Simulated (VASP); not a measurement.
# SrPrI (P-6m2) in VASP: further runs

SrPrI is run at these levels: PBE; tasks: single point, relaxation of cell and atoms.

Program: VASP 6.6.1. These are calculated values, not measurements. Logs are shortened: lines on timing, memory, paths and dates and some standing lists are left out, and cuts for length are marked.

### 1 The cell of the first run

Symmetry: P-6m2, No. 187, hexagonal system. Conventional cell: a = 5.152 Å, b = 5.152 Å, c = 4.883 Å, α = 90.00°, β = 90.00°, γ = 120.00°. Sr (site symmetry -6m2) has 3 I at 2.97 Å and 6 Pr at 3.85 Å within 3.9 Å. Pr (site symmetry -6m2) has 6 Sr at 3.85 Å and 6 I at 3.85 Å and 8 Pr at 4.88 to 5.15 Å within 5.2 Å. Within 3.9 Å of I (site symmetry -6m2) lie 3 Sr at 2.97 Å and 6 Pr at 3.85 Å.

The cell was generated, and may not be a known phase.

### 2 Single point, PBE

INCAR reads:

```
SYSTEM = SrPrI
PREC     = Accurate       ! precision mode
ENCUT    = 500            ! plane-wave cutoff, eV
EDIFF    = 1E-6           ! SCF threshold, eV
ISMEAR   = 0              ! smearing method
SIGMA    = 0.1            ! smearing width, eV
LREAL    = .False.        ! projectors in reciprocal space
LASPH    = .True.         ! aspherical terms in the spheres
NELM     = 200            ! most SCF steps
ALGO     = Normal         ! electronic algorithm
ISIF     = 2              ! what is computed and relaxed
LWAVE    = .False.        ! write WAVECAR
LCHARG   = .False.        ! write CHGCAR
GGA      = PE             ! functional
NBANDS   = 21             ! bands
GGA_COMPAT= .False.      
LMAXMIX  = 6              ! l up to which the mixer works
```

KPOINTS reads:

```
regular mesh
0
Gamma
  6 6 4
  0 0 0
```

POSCAR reads:

```
SrPrI
1.0
    5.1519596100      0.0000000000      0.0000000000
   -2.5759798000      4.4617279000      0.0000000000
    0.0000000000      0.0000000000      4.8833031800
Sr Pr I
1 1 1
Direct
    0.0000000000      0.0000000000      0.0000000000
    0.6666666700      0.3333333300      0.5000000000
    0.3333333300      0.6666666700      0.0000000000
```

Potentials or basis: VASP PAW PBE potentials, release 64 (Sr_sv, Pr_3, I), 4f in core.

On the command line:

```bash
> cat potpaw_PBE.64/Sr_sv/POTCAR potpaw_PBE.64/Pr_3/POTCAR potpaw_PBE.64/I/POTCAR > POTCAR
> mpirun -np 1 vasp_std > vasp.out
```

OUTCAR:

```text
SYSTEM = SrPrI
   PREC = Accurate
   ENCUT = 500
   EDIFF = 1E-6
   ISMEAR = 0
   LREAL = .False.
   LASPH = .True.
   NELM = 200
   ISIF = 2
   GGA = PE

 ion  position               nearest neighbor table
   1  0.000  0.000  0.000-   3 2.97   3 2.97   3 2.97   2 3.85   2 3.85   2 3.85   2 3.85   2 3.85
                             2 3.85
   2  0.667  0.333  0.500-   1 3.85   1 3.85   1 3.85   1 3.85   1 3.85   1 3.85
   3  0.333  0.667  0.000-   1 2.97   1 2.97   1 2.97

  LATTYP: Found a hexagonal cell.
 ALAT       =     5.1519596100
 C/A-ratio  =     0.9478535450

  Lattice vectors:

 A1 = (   5.1519596100,   0.0000000000,   0.0000000000)
 A2 = (  -2.5759798000,   4.4617279000,   0.0000000000)
 A3 = (   0.0000000000,   0.0000000000,   4.8833031800)

Analysis of symmetry for initial positions (statically):
=====================================================================
 Subroutine PRICEL returns:
 Original cell was already a primitive cell.

 Routine SETGRP: Setting up the symmetry group for a
 hexagonal supercell.

 Subroutine GETGRP returns: Found 12 space group operations
 (whereof 12 operations were pure point group operations)
 out of a pool of 24 trial point group operations.

The static configuration has the point symmetry D_3h.

Analysis of symmetry for dynamics (positions and initial velocities):
=====================================================================
 Subroutine PRICEL returns:
 Original cell was already a primitive cell.

 Routine SETGRP: Setting up the symmetry group for a
 hexagonal supercell.

 Subroutine GETGRP returns: Found 12 space group operations
 (whereof 12 operations were pure point group operations)
 out of a pool of 24 trial point group operations.

The dynamic configuration has the point symmetry D_3h.

 Subroutine INISYM returns: Found 12 space group operations
 (whereof 12 operations are pure point group operations),
 and found     1 'primitive' translations

----------------------------------------------------------------------------------------

                                     Primitive cell

  volume of cell :     112.2507

  direct lattice vectors                    reciprocal lattice vectors
     5.151959610  0.000000000  0.000000000     0.194100901  0.112064207  0.000000000
    -2.575979800  4.461727900  0.000000000     0.000000000  0.224128414  0.000000000
     0.000000000  0.000000000  4.883303180     0.000000000  0.000000000  0.204779421

[... 72 lines left out ...]
   PREC   = accura    normal or accurate (medium, high low for compatibility)
   ISTART =      0    job   : 0-new  1-cont  2-samecut
   ICHARG =      2    charge: 1-file 2-atom 10-const
   ISPIN  =      1    spin polarized calculation?
   LNONCOLLINEAR =      F non collinear calculations
   LSORBIT =      F    spin-orbit coupling
   LASPH  =      T    aspherical Exc in radial PAW
   ENCUT  =  500.0 eV  36.75 Ry    6.06 a.u.   9.39  9.39  8.90*2*pi/ulx,y,z
   NELM   =    200;   NELMIN=  2; NELMDL= -5     # of ELM steps
   EDIFF  = 0.1E-05   stopping-criterion for ELM
   LREAL  =      F    real-space projection
[... 7 lines left out ...]
   TEBEG  =    0.0;   TEEND  =   0.0 temperature during run
   PSTRESS=    0.0 pullay stress
   NELECT =      28.0000    total number of electrons
   NUPDOWN=      -1.0000    fix difference up-down
   EMIN   =  10.00;   EMAX   =-10.00  energy-range for DOS
   EFERMI =   0.00;   METHOD = LEGACY
   ISMEAR =     0;   SIGMA  =   0.10  broadening in eV -4-tet -1-fermi 0-gaus
   EFERMI_NEDOS =   21; number of points for ismear=-14 and -15
   IALGO  =     38    algorithm
   IMIX   =      4    mixing-type and parameters
     AMIX     =   0.40;   BMIX     =  1.00
     AMIX_MAG =   1.60;   BMIX_MAG =  1.00
  volume/ion in A,a.u.               =      37.42       252.50
  Fermi-wavevector in a.u.,A,eV,Ry     =   1.030539  1.947436 14.449532  1.062011
  Thomas-Fermi vector in A             =   2.164642
   LORBIT       =      0    0 simple, 1 ext, 2 COOP (PROOUT), +10 PAW based schemes
   GGA     = PE    functional components
   LHFCALC =     F    Hartree Fock is set to
   AEXX    =    0.0000 exact exchange contribution
   IVDW    =     0    specifies the selected vdW correction
   LEPSILON=     F    determine dielectric tensor
   LRPA    =     F    only Hartree local field effects (RPA)
 non-spin polarized calculation
 Gauss-broadening in eV      SIGMA  =   0.10
  energy-cutoff  :      500.00
  volume of cell :      112.25
 maximum number of plane-waves:      2874
 NGX is ok and might be reduce to    40
   NGX = 19   NGY = 19   NGZ = 17

 number of electron      28.0000000 magnetization

 Free energy of the ion-electron system (eV)
  ---------------------------------------------------
  ext. energy  EPLUGINS =         0.00000000
  ---------------------------------------------------
  free energy    TOTEN  =        -7.79803681 eV

  energy without entropy =       -7.77333709  energy(sigma->0) =       -7.78568695

 E-fermi :   4.6558     XC(G=0):  -8.8963

 val. band max:        4.6542792784   @ k =   0.5000   0.0000   0.0000
 cond. band min:       4.6821144305   @ k =   0.5000   0.0000   0.5000
 fundamental gap:      0.0278351522
 Fermi energy:         4.6558049499

 k-point     1 :       0.0000    0.0000    0.0000
  band No.  band energies     occupation
      1     -33.0682      2.00000
      2     -31.1962      2.00000
      3     -14.9797      2.00000
      4     -14.9797      2.00000
      5     -14.9612      2.00000
      6     -13.4268      2.00000
[... 493 lines left out ...]
     20       6.9491      0.00000
     21       7.9868      0.00000

------------------------ aborting loop because EDIFF is reached ----------------------------------------

  FORCE on cell =-STRESS in cart. coord.  units (eV):
  Direction    XX          YY          ZZ          XY          YZ          ZX
  --------------------------------------------------------------------------------------
  -------------------------------------------------------------------------------------
  Total        5.3754345      5.3754345     -0.6136070      0.0000000      0.0000000      0.0000000
  in kB       76.7246541     76.7246541     -8.7581363      0.0000001      0.0000000      0.0000000
  external PRESSURE =      48.2303906 kB  Pullay stress =       0.0000000 kB

 VOLUME and BASIS-vectors are now :
 -----------------------------------------------------------------------------
  energy-cutoff  :      500.00
  volume of cell :      112.25
      direct lattice vectors                 reciprocal lattice vectors
     5.151959610  0.000000000  0.000000000     0.194100901  0.112064207  0.000000000
    -2.575979800  4.461727900  0.000000000     0.000000000  0.224128414  0.000000000
     0.000000000  0.000000000  4.883303180     0.000000000  0.000000000  0.204779421

 POSITION                                       TOTAL-FORCE (eV/Angst)
 -----------------------------------------------------------------------------------
      0.00000      0.00000      0.00000        -0.000000      0.000000      0.000000
      2.57598      1.48724      2.44165        -0.000000      0.000000      0.000000
     -0.00000      2.97449      0.00000         0.000000     -0.000000      0.000000
 -----------------------------------------------------------------------------------
    total drift:                               -0.000006      0.000004      0.000000

  FREE ENERGIE OF THE ION-ELECTRON SYSTEM (eV)
  ---------------------------------------------------
  free  energy   TOTEN  =        -7.7980368095 eV

  energy  without entropy=       -7.7733370928  energy(sigma->0) =       -7.78568695
```

OSZICAR:

```text
N       E                     dE             d eps       ncg     rms          rms(c)
DAV:   1     0.178828200341E+03    0.17883E+03   -0.12632E+04   882   0.116E+03
DAV:   2     0.495432435769E+01   -0.17387E+03   -0.16986E+03  1007   0.254E+02
DAV:   3    -0.745718330950E+01   -0.12412E+02   -0.12207E+02  1534   0.549E+01
DAV:   4    -0.796552153816E+01   -0.50834E+00   -0.50329E+00  1198   0.955E+00
DAV:   5    -0.798161537715E+01   -0.16094E-01   -0.16089E-01  1345   0.157E+00    0.247E+01
DAV:   6    -0.783132166437E+01    0.15029E+00   -0.25672E-01  1202   0.266E+00    0.131E+01
DAV:   7    -0.779926910347E+01    0.32053E-01   -0.21343E-01  1210   0.254E+00    0.151E+00
DAV:   8    -0.779790732377E+01    0.13618E-02   -0.21461E-02  1145   0.822E-01    0.301E-01
DAV:   9    -0.779799348175E+01   -0.86158E-04   -0.11303E-03  1262   0.179E-01    0.126E-01
DAV:  10    -0.779801755086E+01   -0.24069E-04   -0.15368E-04  1263   0.651E-02    0.592E-02
DAV:  11    -0.779803642748E+01   -0.18877E-04   -0.56009E-05  1390   0.464E-02    0.110E-02
DAV:  12    -0.779803680947E+01   -0.38199E-06   -0.35331E-06  1078   0.913E-03
   1 F= -.77980368E+01 E0= -.77856870E+01  d E =-.246997E-01
```

Run time: 36 s. Hardware: 1 thread of Intel Xeon Platinum 8488C (Sapphire Rapids), shared host; peak memory 0.26 GiB.

Results:

```yaml
Free_energy: -7.7980 eV
Pressure: 4.8 GPa
Band_gap_on_the_k_mesh: zero (bands 14 and 15 overlap by 0.24 eV)
```

Stress tensor (GPa, compression positive):
```
 7.67  0.00  0.00
 0.00  7.67  0.00
 0.00  0.00 -0.88
```

Caveat: the stress differs along the axes, from -1 to 8 GPa; spin-orbit coupling is left out, which moves the levels of the heavy elements; the 4f electrons are frozen in the core, so they carry no moment and show no levels; the run has no spin polarisation. Spin polarisation is off, so any magnetic state and its effect on volume and gap are missing.

(Part 1 of 2 ends here.)

The gap in the log of VASP goes by the Fermi energy; the results here count the filled bands.